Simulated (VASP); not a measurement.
Wanted: the native input for a VASP 6.6.1 run.

| Quantity | Value |
| --- | --- |
| Task | single point |
| Functional | LDA |
| Potentials or basis | VASP PAW LDA potentials, release 64 (Li_sv) |
| Cutoff | 520 eV |
| k mesh | 22 × 22 × 22 |
| Occupations | gaussian, width 0.15 eV |
| Spin | no spin polarisation |
| Dipole correction | no |
| Further INCAR settings | ALGO = Fast; EDIFF = 1e-06; NBANDS = 8 |

The structure of Li lies in POSCAR:

```
Li
1.0
   -1.8346822244      1.7510159341      1.7510159341
    1.7510159341     -1.8346822244      1.7510159341
    1.7510159341      1.7510159341     -1.8346822244
Li
1
Direct
    0.0000000000      0.0000000000      0.0000000000
```

This cell differs from its parent crystal: ratio of the length along [111] to the lengths across it x 0.93, volume and fractional coordinates fixed.

One way to write it, as run:

INCAR

```
SYSTEM = Li
PREC = Accurate
ENCUT = 520
EDIFF = 1E-6
ISMEAR = 0
SIGMA = 0.15
LREAL = .FALSE.
LASPH = .TRUE.
NELM = 80
ALGO = Fast
ISIF = 2
LWAVE = .FALSE.
LCHARG = .TRUE.
GGA = CA
LELF = .TRUE.
LVHAR = .TRUE.
NBANDS = 8
```

KPOINTS

```
Automatic mesh
0
G
  22 22 22
  0 0 0
```

Potentials or basis: VASP PAW LDA potentials, release 64 (Li_sv).

Launch:

```bash
$ cat potpaw_LDA.64/Li_sv/POTCAR > POTCAR
$ mpirun -np 1 vasp_std > vasp.out
```

Results of the run:

```
Band gap on the k mesh : zero (an odd number of electrons rules out a gap without spin polarisation)
```

Wall time 51 s on 1 thread of Intel(R) Xeon(R) 6975P-C (Granite Rapids), on a shared host, peak memory 0.23 GiB.
